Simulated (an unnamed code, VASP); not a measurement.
## One calculation of MnPt2, two programs

```xyz
3
Lattice="2.8584 0.0000 0.0000 -1.4292 2.4755 0.0000 0.0000 0.0000 6.5325" Properties=species:S:1:pos:R:3 pbc="T T T"
Pt    1.4292    0.8252    2.0656
Pt    0.0000    1.6503    4.4669
Mn    0.0000    0.0000    0.0000
```

Alike in both runs: task single point; functional PBE; k mesh 9 × 9 × 4; occupations fermi-dirac, width 0.05 eV; collinear spin; fixed moment 2 μB.

|  | VASP | unnamed code |
| --- | --- | --- |
| version | VASP 6.6.1 | unnamed code |
| potentials or method | VASP PAW PBE potentials, release 64 (Pt_sv_GW, Mn_sv) | unnamed-code PAW |
| plane-wave cutoff (eV) | 680 | 420 |
| valence electrons in the cell | 51 | 51 |

VASP gave:

* pressure (GPa): -11.0
* traceless stress, the component that is largest in VASP (GPa): 4.43
* rms of the force components (eV/Å): 0.087
* net moment per atom (μB): 0.67
* size of the moment on the site where the two differ most (μB): 2.27

Question: Which values does the unnamed code return?

Answer: Pressure (GPa): -10.5; traceless stress, the component that is largest in VASP (GPa): 4.50; rms of the force components (eV/Å): 0.079; net moment per atom (μB): 0.67; size of the moment on the site where the two differ most (μB): 2.36.

Site moments also hang on the region over which each program counts them. Atom by atom the forces differ by 0.008 eV/Å (rms over components). The functional is the same, so the differences come from potentials, cutoffs and numerics.

Spin-orbit coupling is off throughout.

Time and hardware:

|  | VASP | unnamed code |
| --- | --- | --- |
| wall time | not given | 6.6 s |
| run on | 1 core | 2 threads |
| processor | Intel Xeon Platinum 8259CL (Skylake/Cascade Lake) | Arm Neoverse V1 |
| launch command | `mpirun -np 1 vasp_std > vasp.out` | `dft run input.yaml --threads 2 --pin off --max-ram 5632MiB --backend cpu --events-out ev --progress --plain --runs-dir out` |

Each run was timed once on a host shared with other jobs, which can slow it. A time includes anything else that the run computed. The unnamed code was a development build. These times show the scale of the cost.
